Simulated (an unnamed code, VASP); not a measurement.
Rb3LuTe4: VASP beside the unnamed code

```
Rb Lu Te
1.0
     6.83146    0.00000    0.00000
     0.00000    6.83146    0.00000
     0.00000    0.00000    6.83146
Rb Lu Te
3 1 4
Cartesian
  0.0000 0.0000 3.4157
  0.0000 3.4157 0.0000
  3.4157 0.0000 0.0000
  3.4157 3.4157 3.4157
  0.0000 0.0000 0.0000
  3.4157 3.4157 0.0000
  3.4157 0.0000 3.4157
  0.0000 3.4157 3.4157
```

Change from the starting cell: species swapped into the Ba3SrO4 type (Pm-3m, No. 221).

Alike in both runs: functional PBE; k mesh 4 × 4 × 4; occupations gaussian, width 0.1 eV; no spin polarisation.

The unnamed code relaxed the structure, and its values are those at the end. VASP's run is a single point on that final structure, the one shown.

|  | VASP | unnamed code |
| --- | --- | --- |
| version | VASP 6.6.1 | unnamed code |
| potentials or method | VASP PAW PBE potentials, release 64 (Rb_sv, Lu, Te) | scalar-relativistic, plane waves, PAW |
| plane-wave cutoff (eV) | 520 | 420 |
| valence electrons in the cell | 76 | 116 |

|  | VASP | unnamed code | unnamed code less VASP |
| --- | --- | --- | --- |
| gap on the k mesh at the Fermi level (eV) | none | none | - |
| pressure (GPa) | 0.4 | 0.4 | -0.03 |

A gap of «none» marks a metal or a gap that the smearing closes. VASP's potentials hold 76 valence electrons a cell and the unnamed code's 116, so a difference there can come from the potentials and not from the codes.

Neither program's run includes spin-orbit coupling.

Run times:

- unnamed code: 98 s of wall time on 1 thread of an Arm Neoverse N1, started by `dft run input.yaml --threads 1 --pin off --max-ram 2048MiB --backend cpu --events-out ev --progress --plain --runs-dir out`.

Each run was timed once on a shared host, so it is rough. The unnamed code's time covers its whole relaxation, of 3 steps. The unnamed code was a development build.
